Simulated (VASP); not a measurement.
# BN (R3m) in VASP: settings compared

BN is run at these levels: PBE, r2SCAN; tasks: dielectric tensor.

Program: VASP 6.6.1. These are calculated values, not measurements. Logs are shortened: lines on timing, memory, paths and dates and some standing lists are left out, and cuts for length are marked.

### 1 The cell of the first run

The structure is trigonal, space group R3m (No. 160). The conventional cell has a = 2.500 Å, b = 2.500 Å, c = 9.760 Å, α = 90.00°, β = 90.00°, γ = 120.00°. Within 1.9 Å of B (site symmetry 3m) lie 3 N at 1.44 Å. Within 1.9 Å of N (site symmetry 3m) lie 3 B at 1.44 Å.

### 2 Dielectric tensor, PBE

Contents of INCAR:

```
SYSTEM = BN
PREC     = Accurate       ! precision mode
ENCUT    = 520            ! plane-wave cutoff, eV
EDIFF    = 1E-8           ! SCF threshold, eV
ISMEAR   = 0              ! smearing method
SIGMA    = 0.01           ! smearing width, eV
LREAL    = .False.        ! projectors in reciprocal space
LASPH    = .True.         ! aspherical terms in the spheres
NELM     = 100            ! most SCF steps
ALGO     = Normal         ! electronic algorithm
ISIF     = 2              ! what is computed and relaxed
LWAVE    = .False.        ! write WAVECAR
LCHARG   = .False.        ! write CHGCAR
GGA      = PE             ! functional
LEPSILON = .True.         ! dielectric tensor by DFPT
```

Contents of KPOINTS:

```
Automatic mesh
0
Gamma
  10 10 10
  0 0 0
```

Contents of POSCAR:

```
BN
1.0
    1.2501241101      0.7217594915      3.2533304057
   -1.2501241101      0.7217594915      3.2533304057
    0.0000000000     -1.4435189830      3.2533304057
B N
1 1
Direct
    0.9996880830      0.9996880830      0.9996880830
    0.3327449170      0.3327449170      0.3327449170
```

Potentials or basis: VASP PAW PBE potentials, release 64 (B, N).

Launch:

```sh
> cat potpaw_PBE.64/B/POTCAR potpaw_PBE.64/N/POTCAR > POTCAR
> mpirun -np 1 vasp_std > vasp.out
```

OUTCAR:

```text
SYSTEM = BN
   PREC = Accurate
   ENCUT = 520
   EDIFF = 1E-8
   ISMEAR = 0
   LREAL = .False.
   LASPH = .True.
   NELM = 100
   ISIF = 2
   GGA = PE
   LEPSILON = .True.

 ion  position               nearest neighbor table
   1  1.000  1.000  1.000-   2 1.44   2 1.44   2 1.44
   2  0.333  0.333  0.333-   1 1.44   1 1.44   1 1.44

  LATTYP: Found a trigonal (rhomboedric) cell.
 ALAT       =     3.5592001606
 COS(alpha) =     0.7532646173

  Lattice vectors:

 A1 = (   1.2501241101,   0.7217594915,   3.2533304057)
 A2 = (  -1.2501241101,   0.7217594915,   3.2533304057)
 A3 = (   0.0000000000,  -1.4435189830,   3.2533304057)

Analysis of symmetry for initial positions (statically):
=====================================================================
 Subroutine PRICEL returns:
 Original cell was already a primitive cell.

 Routine SETGRP: Setting up the symmetry group for a
 trigonal (rhombohedral) supercell.

 Subroutine GETGRP returns: Found  6 space group operations
 (whereof  6 operations were pure point group operations)
 out of a pool of 12 trial point group operations.

The static configuration has the point symmetry C_3v.

Analysis of symmetry for dynamics (positions and initial velocities):
=====================================================================
 Subroutine PRICEL returns:
 Original cell was already a primitive cell.

 Routine SETGRP: Setting up the symmetry group for a
 trigonal (rhombohedral) supercell.

 Subroutine GETGRP returns: Found  6 space group operations
 (whereof  6 operations were pure point group operations)
 out of a pool of 12 trial point group operations.

The dynamic configuration has the point symmetry C_3v.

 Subroutine INISYM returns: Found  6 space group operations
 (whereof  6 operations are pure point group operations),
 and found     1 'primitive' translations

----------------------------------------------------------------------------------------

                                     Primitive cell

  volume of cell :      17.6127

  direct lattice vectors                    reciprocal lattice vectors
     1.250124110  0.721759491  3.253330406     0.399960289  0.230917180  0.102459109
    -1.250124110  0.721759491  3.253330406    -0.399960289  0.230917180  0.102459109
     0.000000000 -1.443518983  3.253330406     0.000000000 -0.461834361  0.102459109

  length of vectors
     3.559200161  3.559200161  3.559200161     0.473063258  0.473063258  0.473063258

  position of ions in fractional coordinates (direct lattice)
     0.999688083  0.999688083  0.999688083
     0.332744917  0.332744917  0.332744917

  ion indices of the primitive-cell ions
   primitive index   ion index
                 1           1
                 2           2

----------------------------------------------------------------------------------------

 KPOINTS: Automatic mesh

Automatic generation of k-mesh.
 Grid dimensions read from file:
 generate k-points for:   10   10   10

 Generating k-lattice:

  Cartesian coordinates                     Fractional coordinates (reciprocal lattice)
     0.039996029  0.023091718  0.010245911     0.100000000  0.000000000  0.000000000
    -0.039996029  0.023091718  0.010245911     0.000000000  0.100000000  0.000000000
     0.000000000 -0.046183436  0.010245911     0.000000000  0.000000000  0.100000000

  Length of vectors
     0.047306326  0.047306326  0.047306326

  Shift w.r.t. Gamma in fractional coordinates (k-lattice)
[... 74 lines left out ...]
  Fermi-wavevector in a.u.,A,eV,Ry     =   1.258432  2.378092 21.546887  1.583651
  Thomas-Fermi vector in A             =   2.392042
   LORBIT       =      0    0 simple, 1 ext, 2 COOP (PROOUT), +10 PAW based schemes
   GGA     = PE    functional components
   LHFCALC =     F    Hartree Fock is set to
   AEXX    =    0.0000 exact exchange contribution
   IVDW    =     0    specifies the selected vdW correction
   LEPSILON=     T    determine dielectric tensor
   LRPA    =     F    only Hartree local field effects (RPA)
 non-spin polarized calculation
 Gauss-broadening in eV      SIGMA  =   0.01
  energy-cutoff  :      520.00
  volume of cell :       17.61
 maximum number of plane-waves:       499
   NGX = 13   NGY = 13   NGZ = 13

--------------------------------------- Ionic step        1  -------------------------------------------

 number of electron       8.0000001 magnetization

 E-fermi :   2.5562     XC(G=0): -10.2240

 val. band max:        2.4985631617   @ k =  -0.3000   0.3000   0.0000
 cond. band min:       6.6426094845   @ k =   0.5000   0.5000   0.0000
 fundamental gap:      4.1440463227
 Fermi energy:         2.5562079871

 k-point     1 :       0.0000    0.0000    0.0000
  band No.  band energies     occupation
      1     -15.3951      2.00000
      2      -1.5467      2.00000
      3       1.1588      2.00000
      4       1.1588      2.00000
      5       7.8281      0.00000
      6      14.1487      0.00000
      7      14.1487      0.00000
      8      15.6699      0.00000
[... 243 lines left out ...]
 k-point    24 :       0.4000    0.3000    0.0000
  band No.  band energies     occupation
      1     -12.9999      2.00000
      2      -4.6388      2.00000
      3      -1.7721      2.00000
      4       0.3010      2.00000
      5       8.7701      0.00000
      6      12.9358      0.00000
      7      15.1055      0.00000
      8      19.9437      0.00000

 [... further k-points ...]

  FORCE on cell =-STRESS in cart. coord.  units (eV):
  Direction    XX          YY          ZZ          XY          YZ          ZX
  --------------------------------------------------------------------------------------
  -------------------------------------------------------------------------------------
  Total        0.5914652      0.5914652      0.3788006      0.0000000      0.0000000      0.0000000
  in kB       53.8040235     53.8040235     34.4584843      0.0000000      0.0000000      0.0000000
  external PRESSURE =      47.3555104 kB  Pullay stress =       0.0000000 kB

 VOLUME and BASIS-vectors are now :
 -----------------------------------------------------------------------------
  energy-cutoff  :      520.00
  volume of cell :       17.61
      direct lattice vectors                 reciprocal lattice vectors
     1.250124110  0.721759491  3.253330406     0.399960289  0.230917180  0.102459109
    -1.250124110  0.721759491  3.253330406    -0.399960289  0.230917180  0.102459109
     0.000000000 -1.443518983  3.253330406     0.000000000 -0.461834361  0.102459109

 POSITION                                       TOTAL-FORCE (eV/Angst)
 -----------------------------------------------------------------------------------
      0.00000      0.00000      9.75695         0.000000      0.000000      0.008247
      0.00000      0.00000      3.24759         0.000000     -0.000000     -0.008247
 -----------------------------------------------------------------------------------
    total drift:                                0.000000     -0.000000      0.000020

  FREE ENERGIE OF THE ION-ELECTRON SYSTEM (eV)
  ---------------------------------------------------
  free  energy   TOTEN  =       -17.5681017140 eV

  energy  without entropy=      -17.5681017140  energy(sigma->0) =      -17.56810171

 HEAD OF MICROSCOPIC STATIC DIELECTRIC TENSOR (INDEPENDENT PARTICLE, excluding Hartree and local field effects)
 ------------------------------------------------------
           4.941113     0.000000     0.000000
           0.000000     4.941113     0.000000
           0.000000     0.000000     3.047185
 ------------------------------------------------------

 Free energy of the ion-electron system (eV)
  ---------------------------------------------------
  ---------------------------------------------------
  free energy    TOTEN  =        -0.19992071 eV

  energy without entropy =       -0.19992071

------------------------ aborting loop because EDIFF is reached ----------------------------------------

--------------------------------------- Ionic step        2  -------------------------------------------

------------------------ aborting loop because EDIFF is reached ----------------------------------------

--------------------------------------- Ionic step        3  -------------------------------------------

 Free energy of the ion-electron system (eV)
  ---------------------------------------------------
  ---------------------------------------------------
  free energy    TOTEN  =        -0.09415653 eV

  energy without entropy =       -0.09415653

------------------------ aborting loop because EDIFF is reached ----------------------------------------

 PIEZOELECTRIC TENSOR FIELD DIRECTION 3  (e Angst)
 -----------------------------------------------------------------------------
     0.04343  0.00000  0.00000           (  0.00001  0.00000  0.00000)
     0.00000  0.04343  0.00000           (  0.00000  0.00001  0.00000)
    -0.00000  0.00000 -0.12346           (  0.00000  0.00000 -0.00069)

 PIEZOELECTRIC TENSOR FIELD DIRECTION 3  (C/m^2)
 -----------------------------------------------------------------------------
     0.03951  0.00000  0.00000
     0.00000  0.03951  0.00000
    -0.00000  0.00000 -0.11231

 MACROSCOPIC STATIC DIELECTRIC TENSOR (including local field effects in DFT)
 ------------------------------------------------------
           4.849525     0.000000     0.000000
           0.000000     4.849525    -0.000000
           0.000000     0.000000     2.733776
 ------------------------------------------------------

 PIEZOELECTRIC TENSOR (including local field effects)  for field in x, y, z        (e  Angst)
          XX          YY          ZZ          XY          YZ          ZX
  --------------------------------------------------------------------------------
  x     0.00000     0.00000     0.00000     1.25262     0.00000     0.02185
  y     1.25262    -1.25262    -0.00000     0.00000     0.02185     0.00000
  z     0.04343     0.04343    -0.12346     0.00000     0.00000     0.00000

 PIEZOELECTRIC TENSOR (including local field effects)  for field in x, y, z        (C/m^2)
          XX          YY          ZZ          XY          YZ          ZX
  --------------------------------------------------------------------------------
  x     0.00000     0.00000     0.00000     1.13947     0.00000     0.01987
  y     1.13947    -1.13947    -0.00000     0.00000     0.01987     0.00000
  z     0.03951     0.03951    -0.11231     0.00000     0.00000     0.00000

 BORN EFFECTIVE CHARGES (including local field effects) (in |e|, cummulative output)
 ---------------------------------------------------------------------------------
 ion    1
    1     2.70012     0.00000     0.00000
    2     0.00000     2.70012     0.00000
    3     0.00000     0.00000     0.73332
 ion    2
    1    -2.70012     0.00000     0.00000
    2     0.00000    -2.70012     0.00000
    3     0.00000     0.00000    -0.73332
```

It took 2.3 min on 1 thread of Intel Xeon 6975P-C (Granite Rapids), shared host; peak memory 0.28 GiB.

Results:

```
Band gap on the k mesh                  : 4.14 eV (least direct gap 4.87 eV)
Electronic dielectric tensor (diagonal) : 4.85, 4.85, 2.73
Born charges (mean of the diagonal)     : B +2.04; N -2.04 e
```

Electronic dielectric tensor:
```
4.85 0.00 0.00
0.00 4.85 0.00
0.00 0.00 2.73
```

Born effective charge tensors (e):
atom 1, B
```
2.70 0.00 0.00
0.00 2.70 0.00
0.00 0.00 0.73
```
atom 2, N
```
-2.70  0.00  0.00
 0.00 -2.70  0.00
 0.00  0.00 -0.73
```

### 3 Dielectric tensor, r2SCAN

Contents of INCAR:

```
ALGO = Normal
EDIFF = 1E-8
ENCUT = 520
ISIF = 2
ISMEAR = 0
LASPH = T
LCALCEPS = T
LCHARG = F
LMIXTAU = T
LREAL = F
LWAVE = F
METAGGA = R2SCAN
NELM = 60
PREC = Accurate
SIGMA = 0.01
```

Contents of KPOINTS:

```
k-points
0
Gamma
  10 10 10
```

POSCAR is that of step 2.

Potentials or basis: VASP PAW PBE potentials, release 64 (B, N).

Launch:

```sh
> cat potpaw_PBE.64/B/POTCAR potpaw_PBE.64/N/POTCAR > POTCAR
> mpirun -np 1 vasp_std > vasp.out
```

OUTCAR:

```text
EDIFF = 1E-8
   ENCUT = 520
   ISIF = 2
   ISMEAR = 0
   LASPH = T
   LREAL = F
   METAGGA = R2SCAN
   NELM = 60
   PREC = Accurate

 ion  position               nearest neighbor table
   1  1.000  1.000  1.000-   2 1.44   2 1.44   2 1.44
   2  0.333  0.333  0.333-   1 1.44   1 1.44   1 1.44

  LATTYP: Found a trigonal (rhomboedric) cell.
 ALAT       =     3.5592001606
 COS(alpha) =     0.7532646173

  Lattice vectors:

 A1 = (   1.2501241101,   0.7217594915,   3.2533304057)
 A2 = (  -1.2501241101,   0.7217594915,   3.2533304057)
 A3 = (   0.0000000000,  -1.4435189830,   3.2533304057)

Analysis of symmetry for initial positions (statically):
=====================================================================
 Subroutine PRICEL returns:
 Original cell was already a primitive cell.

 Routine SETGRP: Setting up the symmetry group for a
 trigonal (rhombohedral) supercell.

 Subroutine GETGRP returns: Found  6 space group operations
 (whereof  6 operations were pure point group operations)
 out of a pool of 12 trial point group operations.

The static configuration has the point symmetry C_3v.

Analysis of symmetry for dynamics (positions and initial velocities):
=====================================================================
 Subroutine PRICEL returns:
 Original cell was already a primitive cell.

 Routine SETGRP: Setting up the symmetry group for a
 trigonal (rhombohedral) supercell.

 Subroutine GETGRP returns: Found  6 space group operations
 (whereof  6 operations were pure point group operations)
 out of a pool of 12 trial point group operations.

[... 413 lines left out ...]
 k-point    24 :       0.4000    0.3000    0.0000
  band No.  band energies     occupation
      1     -14.1739      2.00000
      2      -5.1972      2.00000
      3      -2.1781      2.00000
      4       0.0231      2.00000
      5   10000.0000      0.00000
      6   10000.0000      0.00000
      7   10000.0000      0.00000
      8   10000.0000      0.00000

 [... further k-points ...]

------------------------ aborting loop because EDIFF is reached ----------------------------------------

            Ionic dipole moment: p[ion]=(     0.00000     0.00000    16.22880 ) |e| Angst

 Total electronic dipole moment: p[elc]=(    -0.00000    -0.00000    -6.44073 ) |e| Angst

 MACROSCOPIC STATIC DIELECTRIC TENSOR (including local field effects)
 ------------------------------------------------------
           4.510432    -0.000000     0.000000
           0.000000     4.510432     0.000000
          -0.000000     0.000000     2.703016
 ------------------------------------------------------

 PIEZOELECTRIC TENSOR (including local field effects) (e Angst)
          XX          YY          ZZ          XY          YZ          ZX
  --------------------------------------------------------------------------------
  x     0.00000     0.00000     0.00000     1.21452     0.00000     0.01779
  y     1.21452    -1.21452     0.00000     0.00000     0.01779     0.00000
  z     0.04126     0.04126    -0.11698     0.00000     0.00000     0.00000

 PIEZOELECTRIC TENSOR (including local field effects) (C/m^2)
          XX          YY          ZZ          XY          YZ          ZX
  --------------------------------------------------------------------------------
  x     0.00000     0.00000     0.00000     1.10482     0.00000     0.01618
  y     1.10482    -1.10482     0.00000     0.00000     0.01618     0.00000
  z     0.03753     0.03753    -0.10641     0.00000     0.00000     0.00000

 BORN EFFECTIVE CHARGES (including local field effects) (in |e|, cummulative output)
 ---------------------------------------------------------------------------------
 ion    1
    1     2.74171     0.00000     0.00000
    2     0.00000     2.74171     0.00000
    3     0.00000     0.00000     0.78653
 ion    2
    1    -2.74171     0.00000     0.00000
    2     0.00000    -2.74171     0.00000
    3     0.00000     0.00000    -0.78653

  FORCE on cell =-STRESS in cart. coord.  units (eV):
  Direction    XX          YY          ZZ          XY          YZ          ZX
  --------------------------------------------------------------------------------------
  -------------------------------------------------------------------------------------
  Total        0.1014290      0.1014290      0.1451285      0.0000000     -0.0000000      0.0000000
  in kB        9.2267293      9.2267293     13.2019574      0.0000000     -0.0000000      0.0000000
  external PRESSURE =      10.5518053 kB  Pullay stress =       0.0000000 kB

 VOLUME and BASIS-vectors are now :
 -----------------------------------------------------------------------------
  energy-cutoff  :      520.00
  volume of cell :       17.61
      direct lattice vectors                 reciprocal lattice vectors
     1.250124110  0.721759491  3.253330406     0.399960289  0.230917180  0.102459109
    -1.250124110  0.721759491  3.253330406    -0.399960289  0.230917180  0.102459109
     0.000000000 -1.443518983  3.253330406     0.000000000 -0.461834361  0.102459109

 POSITION                                       TOTAL-FORCE (eV/Angst)
 -----------------------------------------------------------------------------------
      0.00000      0.00000      9.75695         0.000000      0.000000      0.002276
      0.00000      0.00000      3.24759         0.000000     -0.000000     -0.002276
 -----------------------------------------------------------------------------------
    total drift:                                0.000000     -0.000000      0.000112

  FREE ENERGIE OF THE ION-ELECTRON SYSTEM (eV)
  ---------------------------------------------------
  free  energy   TOTEN  =       -19.2294906924 eV

  energy  without entropy=      -19.2294906924  energy(sigma->0) =      -19.22949069
```

OSZICAR:

```text
N       E                     dE             d eps       ncg     rms          rms(c)
DAV:   1     0.945583282735E+01    0.94558E+01   -0.50300E+03  1888   0.971E+02
DAV:   2    -0.229323112967E+02   -0.32388E+02   -0.31261E+02  2568   0.178E+02
DAV:   3    -0.233203680204E+02   -0.38806E+00   -0.38806E+00  2192   0.250E+01
[... 13 lines left out ...]
DMP:   7    -0.192294906049E+02   -0.27933E-07   -0.64632E-07   928   0.252E-06  -0.175E-06
DMP:   8    -0.192294906390E+02   -0.34045E-07   -0.70294E-07   928   0.171E-06   0.825E-08
DMP:   9    -0.192294906818E+02   -0.42823E-07   -0.28202E-07   928   0.516E-07   0.364E-07
DMP:  10    -0.192294906923E+02   -0.10544E-07   -0.49498E-08   928   0.222E-07  -0.190E-07
DMP:  11    -0.192294906924E+02   -0.69463E-10   -0.68466E-08   928   0.233E-07  -0.119E-07
   1 F= -.19229491E+02 E0= -.19229491E+02  d E =-.143291E-20
```

stdout:

```text
POSCAR found type information on POSCAR B N
 POSCAR found :  2 types and       2 ions
 scaLAPACK will be used
 -----------------------------------------------------------------------------
|                                                                             |
|                                                                             |
[... 87 lines left out ...]
dp_tot=( -0.795E-10 -0.129E-08  0.166E-02 )  diag[e(oo)]=(    ---      ---    2.70324 )
 p_tot=( -0.150E-10 -0.140E-09  0.979E+01 )
dp_tot=( -0.725E-10 -0.127E-08  0.167E-02 )  diag[e(oo)]=(    ---      ---    2.71383 )
 final diagonalization full
 p_tot=( -0.110E-10 -0.123E-09  0.979E+01 )
dp_tot=( -0.685E-10 -0.126E-08  0.166E-02 )  diag[e(oo)]=(    ---      ---    2.70302 )
```

It took 25 min on 1 thread of Intel Xeon 6975P-C (Granite Rapids), shared host; peak memory 0.42 GiB.

Results:

```yaml
Band_gap_on_the_k_mesh: 4.69 eV (least direct gap 5.59 eV)
Electronic_dielectric_tensor_diagonal: 4.51, 4.51, 2.70
Born_charges_mean_of_the_diagonal: B +2.09; N -2.09 e
```

Electronic dielectric tensor:
```
4.51 0.00 0.00
0.00 4.51 0.00
0.00 0.00 2.70
```

Born effective charge tensors (e):
atom 1, B
```
2.74 0.00 0.00
0.00 2.74 0.00
0.00 0.00 0.79
```
atom 2, N
```
-2.74  0.00  0.00
 0.00 -2.74  0.00
 0.00  0.00 -0.79
```

Dipole moments of the cell (e·Å, modulo the quantum): ionic 0.000, 0.000, 16.229; electronic 0.000, 0.000, -6.441

Caveat: the PAW data sets were made with another functional, which shifts forces and pressure a little. A k mesh can miss the band edges.

The gap in the log of VASP goes by the Fermi energy; the results here count the filled bands.